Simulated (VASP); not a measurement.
## Cr: single point with LDA

The system is Cr.

```
Cr
1.0
     0.00000    1.79599    1.79599
     1.79599    0.00000    1.79599
     1.79599    1.79599    0.00000
Cr
1
Direct
  0.00000 0.00000 0.00000
```

This cell differs from its parent crystal: volume scaled by 1.04.

```yaml
Program: VASP 6.6.1
Task: single point
Functional: LDA
Potentials_or_basis: VASP PAW LDA potentials, release 64 (Cr_pv)
Cutoff: 500 eV
k_mesh: 25 × 25 × 25
Occupations: fermi-dirac, width 0.1 eV
Spin: no spin polarisation
Dipole_correction: no
Further_INCAR_settings: ALGO = Normal; EDIFF = 1e-06; NBANDS = 12
```

- Pressure: -10.0 GPa
- Band gap on the k mesh: zero (band 6 reaches 13.03 eV, above the bottom of band 7 at 10.04 eV)

Levels at points of the mesh, in eV from the Fermi level:
| k point | band 2 | band 3 | band 4 | band 5 | band 6 | band 7 | band 8 | band 9 | band 10 | band 11 |
| --- | --- | --- | --- | --- | --- | --- | --- | --- | --- | --- |
| (0.00, 0.00, 0.00) | -41.93 | -41.93 | -7.52 | -0.45 | -0.45 | -0.45 | 1.33 | 1.33 | 5.79 | 20.02 |

Run time: 50 s on 1 thread of Intel(R) Xeon(R) Platinum 8259CL CPU @ 2.50GHz (Skylake/Cascade Lake), with other jobs on the host, peak memory 0.16 GiB.

Caveat: the run has no spin polarisation. Spin polarisation is off, so any magnetic state and its effect on volume and gap are missing.
